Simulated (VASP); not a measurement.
Set up this calculation in VASP 6.6.1, as the native input.

| Quantity | Value |
| --- | --- |
| Task | single point |
| Functional | PBEsol |
| Potentials or basis | VASP PAW PBE potentials, release 64 (Sr_sv) |
| Cutoff | 520 eV |
| k mesh | 12 × 12 × 12 |
| Occupations | fermi-dirac, width 0.05 eV |
| Spin | no spin polarisation |
| Dipole correction | no |
| Further INCAR settings | ALGO = Normal; EDIFF = 1e-07; NBANDS = 11 |

The structure of Sr lies in POSCAR:

```
Sr
1.0
   -2.3186753838      2.3186753838      2.3186753838
    2.3186753838     -2.3186753838      2.3186753838
    2.3186753838      2.3186753838     -2.3186753838
Sr
1
Direct
    0.0000000000      0.0000000000      0.0000000000
```

This isn't the form of Sr at room conditions, which is fcc.

The input as run:

INCAR

```
PREC     = Accurate       # precision mode
ENCUT    = 520            # plane-wave cutoff, eV
EDIFF    = 1E-7           # SCF threshold, eV
ISMEAR   = -1             # smearing method
SIGMA    = 0.05           # smearing width, eV
LREAL    = F              # projectors in reciprocal space
LASPH    = T              # aspherical terms in the spheres
NELM     = 80             # most SCF steps
ALGO     = Normal         # electronic algorithm
ISIF     = 2              # what is computed and relaxed
LWAVE    = F              # write WAVECAR
LCHARG   = F              # write CHGCAR
GGA      = PS             # functional
NBANDS   = 11             # bands
```

KPOINTS

```
regular mesh
0
Gamma
  12 12 12
```

Potentials or basis: VASP PAW PBE potentials, release 64 (Sr_sv).

Run with:

```console
$ cat potpaw_PBE.64/Sr_sv/POTCAR > POTCAR
$ mpirun -np 1 vasp_std > vasp.out
```

It gave:

```json
{"Pressure": "0.3 GPa", "Band gap on the k mesh": "zero (bands 5 and 6 overlap by 0.64 eV)"}
```

Caveat: the PAW data sets were made with another functional, which shifts forces and pressure a little.

Run time: 23 s on 1 thread of Intel(R) Xeon(R) Processor (Emerald Rapids), with other jobs on the host, peak memory 0.19 GiB.
